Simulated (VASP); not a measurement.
# Ga2SnTe2 (P4/mmm) in VASP: a series of runs, part 2 of 2

VASP 6.6.1. Earlier steps stand in the parts before.

## 3. Single point, PBE

This run uses another cell than the first one, of 27.51 Å³/atom.

Contents of INCAR:

```
ALGO = Fast ; EDIFF = 1E-7
ENCUT = 520 ; GGA = PE
ISIF = 2 ; ISMEAR = 0
LASPH = T ; LCHARG = F
LREAL = F ; LWAVE = F
NBANDS = 34 ; NELM = 60
PREC = Accurate ; SIGMA = 0.1
```

Contents of KPOINTS:

```
k-points
0
Gamma
  10 10 6
```

Contents of POSCAR:

```
Ga2SnTe2
1.0
    4.1018332399      0.0000000000      0.0000000000
    0.0000000000      4.1018332399      0.0000000000
    0.0000000000      0.0000000000      8.1762945458
Ga Sn Te
2 1 2
Direct
    0.0000000000      0.5000000000      0.5000000000
    0.5000000000      0.0000000000      0.5000000000
    0.0000000000      0.0000000000      0.0000000000
    0.5000000000      0.5000000000      0.2115195695
    0.5000000000      0.5000000000      0.7884804305
```

Potentials or basis: VASP PAW PBE potentials, release 64 (Ga_d, Sn_d, Te).

Run with:

```bash
cat potpaw_PBE.64/Ga_d/POTCAR potpaw_PBE.64/Sn_d/POTCAR potpaw_PBE.64/Te/POTCAR > POTCAR
mpirun -np 1 vasp_std > vasp.out
```

OUTCAR:

```text
EDIFF = 1E-7
   ENCUT = 520
   GGA = PE
   ISIF = 2
   ISMEAR = 0
   LASPH = T
   LREAL = F
   NELM = 60
   PREC = Accurate

 ion  position               nearest neighbor table
   1  0.000  0.500  0.500-   2 2.90   2 2.90   2 2.90   2 2.90   5 3.13   4 3.13   5 3.13   4 3.13

   2  0.500  0.000  0.500-   1 2.90   1 2.90   1 2.90   1 2.90   4 3.13   5 3.13   5 3.13   4 3.13

   3  0.000  0.000  0.000-   4 3.38   5 3.38   4 3.38   5 3.38   4 3.38   5 3.38   4 3.38   5 3.38
[... 1099 lines left out ...]
  --------------------------------------------------------------------------------------
  -------------------------------------------------------------------------------------
  Total        0.0224990      0.0224990      0.0349852      0.0000000     -0.0000000      0.0000000
  in kB        0.2620357      0.2620357      0.4074581      0.0000000     -0.0000000      0.0000000
  external PRESSURE =       0.3105098 kB  Pullay stress =       0.0000000 kB

 VOLUME and BASIS-vectors are now :
 -----------------------------------------------------------------------------
  energy-cutoff  :      520.00
  volume of cell :      137.57
      direct lattice vectors                 reciprocal lattice vectors
     4.101833240  0.000000000  0.000000000     0.243793431  0.000000000  0.000000000
     0.000000000  4.101833240  0.000000000     0.000000000  0.243793431  0.000000000
     0.000000000  0.000000000  8.176294546     0.000000000  0.000000000  0.122304792

 POSITION                                       TOTAL-FORCE (eV/Angst)
 -----------------------------------------------------------------------------------
      0.00000      2.05092      4.08815         0.000000      0.000000      0.000000
      2.05092      0.00000      4.08815         0.000000      0.000000      0.000000
      0.00000      0.00000      0.00000         0.000000      0.000000      0.000000
      2.05092      2.05092      1.72945        -0.000000     -0.000000      0.001023
      2.05092      2.05092      6.44685         0.000000     -0.000000     -0.001023
 -----------------------------------------------------------------------------------
    total drift:                                0.000000      0.000000     -0.000000

  FREE ENERGIE OF THE ION-ELECTRON SYSTEM (eV)
  ---------------------------------------------------
  free  energy   TOTEN  =       -16.2150510325 eV

  energy  without entropy=      -16.2065478457  energy(sigma->0) =      -16.21079944
```

It took 3.1 min on 1 thread of Intel Xeon 6975P-C (Granite Rapids), shared host; peak memory 0.5 GiB.

Results:

```yaml
Free_energy: -16.2151 eV
Pressure: 0.0 GPa
Band_gap_on_the_k_mesh: zero (bands 26 and 27 overlap by 2.55 eV)
```

Caveat: spin-orbit coupling is left out, which moves the levels of the heavy elements.

## 4. Single point, PBE

This run uses another cell than the first one, of 27.51 Å³/atom.

Contents of INCAR:

```
SYSTEM = Ga2SnTe2
ALGO = Fast
EDIFF = 1E-6
ENCUT = 520
GGA = PE
ISIF = 2
ISMEAR = 0
LASPH = .TRUE.
LCHARG = .FALSE.
LREAL = .FALSE.
LWAVE = .FALSE.
NBANDS = 34
NELM = 100
PREC = Accurate
SIGMA = 0.1
```

Contents of KPOINTS:

```
k-points
0
G
  10 10 6
  0 0 0
```

POSCAR is that of step 3.

Run with:

```bash
cat potpaw_PBE.64/Ga_d/POTCAR potpaw_PBE.64/Sn_d/POTCAR potpaw_PBE.64/Te/POTCAR > POTCAR
mpirun -np 1 vasp_std > vasp.out
```

It took 3.4 min on 1 thread of Intel Xeon 6975P-C (Granite Rapids), shared host; peak memory 0.5 GiB.

It converged, with:

```yaml
Free_energy: -16.2151 eV
Pressure: 0.0 GPa
Band_gap_on_the_k_mesh: zero (bands 26 and 27 overlap by 2.55 eV)
```

Levels at points of the mesh, in eV from the Fermi level:
```
           k point  band 24  band 25  band 26  band 27  band 28  band 29
(0.00, 0.00, 0.00)    -0.80    -0.70    -0.70     0.56     0.56     0.59
(0.50, 0.00, 0.00)    -1.27    -0.31    -0.19     1.68     1.69     2.06
(0.50, 0.50, 0.00)    -3.25    -3.25    -2.28    -0.37    -0.14     1.15
(0.00, 0.00, 0.50)    -1.65    -1.12    -0.51     1.76     1.76     2.23
(0.50, 0.00, 0.50)    -0.88    -0.85     0.67     1.11     1.78     2.77
(0.50, 0.50, 0.50)    -2.85    -2.50    -1.18    -1.18     0.29     0.29
```

Caveat: spin-orbit coupling is left out, which moves the levels of the heavy elements.
